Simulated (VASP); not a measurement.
# BiB (zincblende type): single point with PBE

Crystal: BiB (zincblende type).

```
CELL_PARAMETERS angstrom
0.00000 2.14641 2.14641
2.14641 0.00000 2.14641
2.14641 2.14641 0.00000
ATOMIC_POSITIONS crystal
B 0.00000 0.00000 0.00000
Bi 0.25000 0.25000 0.25000
```

```json
{
  "Program": "VASP 6.6.1",
  "Task": "single point",
  "Functional": "PBE",
  "Potentials or basis": "VASP PAW PBE potentials, release 64 (B, Bi_d)",
  "Cutoff": "520 eV",
  "k mesh": "15 × 15 × 15",
  "Occupations": "fermi-dirac, width 0.1 eV",
  "Spin": "no spin polarisation",
  "Dipole correction": "no",
  "Further INCAR settings": "ALGO = Normal; EDIFF = 1e-06; NBANDS = 16"
}
```

```
Pressure               : 288.1 GPa
Band gap on the k mesh : 0.45 eV (least direct gap 2.59 eV)
```

Levels at points of the mesh, in eV from the valence-band top:
```
           k point  band 7  band 8  band 9  band 10  band 11  band 12
(0.00, 0.00, 0.00)    0.00    0.00    0.00     2.59     3.89     3.89
```

Run time: 15 s on 1 thread of Intel Xeon 8481C, on a shared host, peak memory 0.17 GiB.

Caveat: the cell stands under pressure; spin-orbit coupling is left out, which moves the levels of the heavy elements; an odd mesh through Γ misses points on the zone boundary, where band edges can lie.
